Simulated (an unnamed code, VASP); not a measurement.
## Sb2As2C: VASP beside the unnamed code

The input INCAR:

```
PREC = Accurate
ENCUT = 600
EDIFF = 1E-6
ISMEAR = 0
SIGMA = 0.1
LREAL = False
LASPH = True
NELM = 60
ALGO = Normal
ISIF = 3
LWAVE = False
LCHARG = False
GGA = PE
IBRION = 2
NSW = 90
EDIFFG = -0.04
```

Contents of KPOINTS:

```
Automatic mesh
0
Gamma
  4 4 4
```

Contents of POSCAR:

```
Sb2As2C
1.0
   -3.0456040000      3.3038427100      3.5442537900
    3.0456040000     -3.3038427100      3.5442537900
    3.0456040000      3.3038427100     -3.5442537900
Sb As C
2 2 1
Direct
    0.8172270400      0.5000000000      0.3172270400
    0.1827729600      0.5000000000      0.6827729600
    0.8737587900      0.8737587900      0.0000000000
    0.1262412100      0.1262412100      0.0000000000
    0.5000000000      0.5000000000      0.0000000000
```

Input for the unnamed code:

```yaml
crystal:
  lattice:
    - [-3.045604, 3.30384271, 3.54425379]
    - [3.045604, -3.30384271, 3.54425379]
    - [3.045604, 3.30384271, -3.54425379]
  atoms:
    - { symbol: Sb, position: [0.81722704, 0.5, 0.31722704] }
    - { symbol: Sb, position: [0.18277296, 0.5, 0.68277296] }
    - { symbol: As, position: [0.87375879, 0.87375879, 0.0] }
    - { symbol: As, position: [0.12624121, 0.12624121, 0.0] }
    - { symbol: C, position: [0.5, 0.5, 0.0] }
basis:
  ecutwfc: 420
kpoints:
  mp_grid: { grid: [4, 4, 4] }
hamiltonian:
  xc: pbe
scf:
  occupations: { method: gaussian, width: 0.1 }
  lower_state_search: "off"
output:
  forces: true
  stress: true
  eigenvalues: true
relax:
  adjacent_minimum: "off"
  f_tol: 0.04
  max_steps: 70
  cell: { stress_tol: 0.4 }
```

Alike in both runs: task relaxation of cell and atoms; functional PBE; k mesh 4 × 4 × 4; occupations gaussian, width 0.1 eV; no spin polarisation.

```csv
,VASP,unnamed code
version,VASP 6.6.1,unnamed code
potentials or method,"VASP PAW PBE potentials, release 64 (Sb, As, C), cutoff 600 eV","scalar-relativistic, plane waves, PAW"
valence electrons in the cell,24,64
```

|  | VASP | unnamed code | unnamed code less VASP |
| --- | --- | --- | --- |
| gap on the k mesh at the Fermi level, each at its own relaxed structure (eV) | none | none | - |
| relaxed volume (Å³/atom) | 22.54 | 22.63 | +0.083 |
| relaxed cell length with the largest relative difference (Å) | 5.892 | 5.915 | +0.0224 |

A gap of «none» marks a metal or a gap that the smearing closes. VASP's potentials hold 24 valence electrons a cell and the unnamed code's 64, so a difference there can come from the potentials and not from the codes.

Spin-orbit coupling is off throughout. Noted on VASP's run: the volume moved by over 15 %.

How long it took:

|  | VASP | unnamed code |
| --- | --- | --- |
| wall time | not given | 153 s |
| run on | 1 core | 1 thread |
| processor | Intel Xeon Platinum 8259CL (Skylake/Cascade Lake) | Intel Xeon at 2.7 GHz |
| launch command | `mpirun -np 1 vasp_std > vasp.out` | `dft run input.yaml --threads 1 --pin off --max-ram 2560MiB --backend cpu --events-out ev --progress --plain --runs-dir out` |

Each time is that of a single run on a host shared with other jobs, which can slow it. The unnamed code's time covers its whole relaxation, of 24 steps. The unnamed code was a development build.
